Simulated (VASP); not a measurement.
Input of a VASP 6.6.1 run:

File INCAR:

```
SYSTEM = AlCo
ALGO = Normal
EDIFF = 1E-6
EDIFFG = -0.005
ENCUT = 600
GGA = PE
IBRION = 2
ISIF = 3
ISMEAR = -1
LASPH = .TRUE.
LCHARG = .FALSE.
LREAL = .FALSE.
LWAVE = .FALSE.
NELM = 80
NSW = 32
PREC = Accurate
PSTRESS = 250.0
SIGMA = 0.08
```

File KPOINTS:

```
k-points
0
G
  14 14 14
  0 0 0
```

File POSCAR:

```
AlCo
1.0
    2.7492902959      0.0000000000      0.0000000000
    0.0000000000      2.7492902959      0.0000000000
    0.0000000000      0.0000000000      2.7492902959
Co Al
1 1
Direct
    0.0000000000      0.0000000000      0.0000000000
    0.5000000000      0.5000000000      0.5000000000
```

Potentials or basis: VASP PAW PBE potentials, release 64 (Co, Al).

Launch:

```sh
$ cat potpaw_PBE.64/Co/POTCAR potpaw_PBE.64/Al/POTCAR > POTCAR
$ mpirun -np 1 vasp_std > vasp.out
```

Q: What does it give for the space group after relaxing (to 0.1 Å)?

A: Pm-3m (No. 221).

Q: What does it give for the relaxed volume?

A: 10.38 Å³/atom.

Q: Estimate the relaxed cell.

A: a = 2.749 Å, b = 2.749 Å, c = 2.749 Å, α = 90.00°, β = 90.00°, γ = 90.00°.

Q: What does it give for the band gap on the k mesh?

A: Zero (bands 6 and 7 overlap by 2.66 eV).

Step by step:
| step | energy change (eV) | largest force (eV/Å) | pressure (GPa) | volume (Å³) |
| --- | --- | --- | --- | --- |
| 1 | 0.0000 | 0.0000 | 24.91 | 20.78 |
| 2 | 0.0028 | 0.0000 | 25.08 | 20.76 |
| 3 | 0.0023 | 0.0000 | 25.03 | 20.77 |

Caveat: the cell is relaxed towards a set pressure, so the run minimises the enthalpy, not the energy; the run has no spin polarisation. Spin polarisation is off, so any magnetic state and its effect on volume and gap are missing.

The PBE cell relaxation behind this (2 atoms in its input) took 20 s of wall time on one MPI rank of Intel Xeon 6975P-C (Granite Rapids). The host was shared, so the time is rough.
